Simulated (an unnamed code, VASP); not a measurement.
## Two plane-wave programs on Rh

```
CELL_PARAMETERS angstrom
0.00000 1.87897 1.87897
1.87897 0.00000 1.87897
1.87897 1.87897 0.00000
ATOMIC_POSITIONS crystal
Rh 0.00000 0.00000 0.00000
```

Alike in both runs: functional LDA; k mesh 8 × 8 × 8; occupations gaussian, width 0.1 eV; no spin polarisation.

The unnamed code relaxed the structure, and its values are those at the end. VASP's run is a single point on that final structure, the one shown.

|  | VASP | unnamed code |
| --- | --- | --- |
| version | VASP 6.6.1 | unnamed code |
| potentials or method | VASP PAW LDA potentials, release 64 (Rh_pv), cutoff 500 eV | scalar-relativistic, plane waves, PAW |
| valence electrons in the cell | 15 | 17 |

The unnamed code gave:

- gap on the k mesh at the Fermi level (eV): none
- pressure (GPa): -0.1

**Question.** Which values does VASP return?

**Answer.** gap on the k mesh at the Fermi level (eV): none; pressure (GPa): 0.8.

LDA's correlation is that of Perdew and Zunger in VASP and of Perdew and Wang (1992) in the unnamed code. A gap of «none» marks a metal or a gap that the smearing closes. VASP's potentials hold 15 valence electrons a cell and the unnamed code's 17, so a difference there can come from the potentials and not from the codes.

The k mesh is coarse, so the values compare programs but aren't converged.

Run times:

|  | unnamed code | VASP |
| --- | --- | --- |
| wall time | 1.6 s | not given |
| run on | 2 threads | 1 core |
| processor | Arm Neoverse V1 | Intel Xeon Platinum 8259CL (Skylake/Cascade Lake) |
| launch command | `dft run input.yaml --threads 2 --pin off --max-ram 4096MiB --backend cpu --events-out ev --progress --plain --runs-dir out` | `mpirun -np 1 vasp_std > vasp.out` |

Each run was timed once on a host shared with other jobs, which can slow it. The unnamed code's time covers its whole relaxation, of 5 steps. The unnamed code was a development build. These times show the scale of the cost.
